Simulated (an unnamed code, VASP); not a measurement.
# Two plane-wave programs on MgS

```
Mg S
1.0
     0.00000    2.81000    2.81000
     2.81000    0.00000    2.81000
     2.81000    2.81000    0.00000
Mg S
1 1
Direct
  0.00000 0.00000 0.00000
  0.25000 0.25000 0.25000
```

Alike in both runs: task relaxation of cell and atoms; functional PBEsol; k mesh 6 × 6 × 6; occupations gaussian, width 0.02 eV; no spin polarisation.

|  | VASP | unnamed code |
| --- | --- | --- |
| version | VASP 6.6.1 | unnamed code |
| potentials or method | VASP PAW PBE potentials, release 64 (Mg, S) | scalar-relativistic, plane waves, PAW |
| plane-wave cutoff (eV) | 600 | 600 |
| valence electrons in the cell | 8 | 16 |

VASP gave:

```
gap on the k mesh at the Fermi level, each at its own relaxed structure (eV)  : 3.33
relaxed volume (Å³/atom)                                                      : 22.54
relaxed length of the cell vector where the two differ most in proportion (Å) : 3.995
```

Estimate the unnamed code's values.

gap on the k mesh at the Fermi level, each at its own relaxed structure (eV): 3.32; relaxed volume (Å³/atom): 22.56; relaxed length of the cell vector where the two differ most in proportion (Å): 3.996.

VASP's potentials were made for PBE, not for PBEsol, and the unnamed code warns of the same on its side. VASP's potentials hold 8 valence electrons a cell and the unnamed code's 16, so a difference there can come from the potentials and not from the codes.

Cost of the runs:

- unnamed code: 2.1 s of wall time on 4 threads of an AMD EPYC 7R43 (Zen 3), started by `dft run input.yaml --threads 4 --pin off --max-ram 10240MiB --backend cpu --events-out ev --progress --plain --runs-dir out`.

Each time is that of a single run on a host shared with other jobs, which can slow it. The unnamed code's time covers its whole relaxation, of 4 steps. The unnamed code was a development build.
